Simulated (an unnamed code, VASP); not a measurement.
# One calculation of Ni, two programs

```
Ni
1.0
     2.38266    0.00000    0.00000
    -1.19133    2.06345    0.00000
     0.00000    0.00000    2.33010
Ni
1
Direct
  0.00000 0.00000 0.00000
```

Alike in both runs: functional r2SCAN; k mesh 27 × 27 × 24; occupations gaussian, width 0.1 eV; collinear spin.

The unnamed code relaxed the structure, and its values are those at the end. VASP's run is a single point on that final structure, the one shown.

|  | VASP | unnamed code |
| --- | --- | --- |
| version | VASP 6.6.1 | unnamed code |
| potentials or method | VASP PAW PBE potentials, release 64 (Ni) | scalar-relativistic, plane waves, PAW |
| plane-wave cutoff (eV) | 600 | 500 |
| valence electrons in the cell | 10 | 18 |

The unnamed code gave:

- gap on the k mesh at the Fermi level (eV): none
- pressure (GPa): 0.0
- net moment per atom (μB): 0.73
- size of the moment on the site where the two differ most (μB): 0.79

Q: What did VASP give for the same quantities?

A: gap on the k mesh at the Fermi level (eV): none; pressure (GPa): 0.2; net moment per atom (μB): 0.72; size of the moment on the site where the two differ most (μB): 0.73.

VASP's potentials were made for PBE, not for r2SCAN. Site moments also hang on the region over which each program counts them. A gap of «none» marks a metal or a gap that the smearing closes. VASP's potentials hold 10 valence electrons a cell and the unnamed code's 18, so a difference there can come from the potentials and not from the codes.
